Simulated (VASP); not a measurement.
**CrBr2: single point with LDA+U**

CrBr2:

```
CELL_PARAMETERS angstrom
0.00000 3.30753 3.30753
3.30753 0.00000 3.30753
3.30753 3.30753 0.00000
ATOMIC_POSITIONS crystal
Cr 0.00000 0.00000 0.00000
Br 0.25000 0.25000 0.25000
Br 0.75000 0.75000 0.75000
```

| Item | Value |
| --- | --- |
| Program | VASP 6.6.1 |
| Task | single point |
| Functional | LDA |
| Potentials or basis | VASP PAW LDA potentials, release 64 (Cr_pv, Br) |
| Cutoff | 500 eV |
| k mesh | 5 × 5 × 5 |
| Occupations | gaussian, width 0.05 eV |
| Spin | collinear spin, zero start |
| Starting moments | [0.0, 0.0, 0.0] μB |
| Hubbard terms | Cr d U = 7.0 eV |
| Dipole correction | no |
| Further INCAR settings | ALGO = Normal; EDIFF = 1e-06; NBANDS = 24 |

| Property | Result |
| --- | --- |
| Pressure | -4.4 GPa |
| Band gap on the k mesh | 2.77 eV (least direct gap 3.16 eV) |
| Net moment | 0.00 μB per cell |
| Valence electrons inside the program's atomic spheres | Cr 10.29; Br 4.87 |

Levels at points of the mesh, in eV from the valence-band top:
Spin up:
| k point | band 10 | band 11 | band 12 | band 13 | band 14 | band 15 | band 16 | band 17 |
| --- | --- | --- | --- | --- | --- | --- | --- | --- |
| (0.00, 0.00, 0.00) | -2.21 | -0.92 | -0.92 | -0.92 | 2.77 | 4.05 | 4.05 | 4.05 |
Spin down:
| k point | band 10 | band 11 | band 12 | band 13 | band 14 | band 15 | band 16 | band 17 |
| --- | --- | --- | --- | --- | --- | --- | --- | --- |
| (0.00, 0.00, 0.00) | -2.21 | -0.92 | -0.92 | -0.92 | 2.77 | 4.05 | 4.05 | 4.05 |

Eigenvalues of the final occupation matrices:
```csv
site,spin,trace,eigenvalues
site 1 d,1,2.02,0.06 0.06 0.06 0.92 0.92
site 1 d,2,2.02,0.06 0.06 0.06 0.92 0.92
```

It took 42 s on 1 thread of Intel Xeon 8481C, on a shared host, peak memory 0.19 GiB.

Caveat: the cell stands under tension; no moment was typed at the start, so none could form; an odd mesh through Γ misses points on the zone boundary, where band edges can lie.
